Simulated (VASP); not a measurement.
Wanted: the native input for a VASP 6.6.1 run.

```yaml
Task: single point
Functional: PBE
Potentials_or_basis: VASP PAW PBE potentials, release 64 (Ti_sv, Al, N)
Cutoff: 520 eV
k_mesh: 12 × 12 × 12
Occupations: gaussian, width 0.1 eV
Spin: no spin polarisation
Dipole_correction: no
Further_INCAR_settings: ALGO = Normal; EDIFF = 1e-06; NBANDS = 40
```

The structure of Ti3AlN4 lies in POSCAR:

```
Ti3AlN4
1.0
   -2.1061312190      2.1061312190      4.2204364080
    2.1061312190     -2.1061312190      4.2204364080
    2.1061312190      2.1061312190     -4.2204364080
Ti Al N
3 1 4
Direct
    0.7500000000      0.2500000000      0.5000000000
    0.2500000000      0.7500000000      0.5000000000
    0.5000000000      0.5000000000      0.0000000000
    0.0000000000      0.0000000000      0.0000000000
    0.5000000000      0.0000000000      0.5000000000
    0.0000000000      0.5000000000      0.5000000000
    0.2355446038      0.2355446038      0.0000000000
    0.7644553962      0.7644553962      0.0000000000
```

One way to write it, as run:

INCAR

```
SYSTEM = Ti3AlN4
PREC = Accurate
ENCUT = 520
EDIFF = 1E-6
ISMEAR = 0
SIGMA = 0.1
LREAL = .FALSE.
LASPH = .TRUE.
NELM = 60
ALGO = Normal
ISIF = 2
LWAVE = .FALSE.
LCHARG = .FALSE.
GGA = PE
NBANDS = 40
```

KPOINTS

```
Automatic mesh
0
G
  12 12 12
  0 0 0
```

Potentials or basis: VASP PAW PBE potentials, release 64 (Ti_sv, Al, N).

The run is started by

```console
$ cat potpaw_PBE.64/Ti_sv/POTCAR potpaw_PBE.64/Al/POTCAR potpaw_PBE.64/N/POTCAR > POTCAR
$ mpirun -np 1 vasp_std > vasp.out
```

Results of the run:

```json
{
 "Pressure": "0.2 GPa",
 "Largest force": "0.017 eV/Å",
 "Band gap on the k mesh": "zero (an odd number of electrons rules out a gap without spin polarisation)"
}
```

Caveat: an odd number of electrons without spin polarisation forces a metal; a magnetic or distorted state may lie lower.

Run time: 22 min on 1 thread of Intel Xeon 8259CL, on a shared host, peak memory 0.53 GiB.
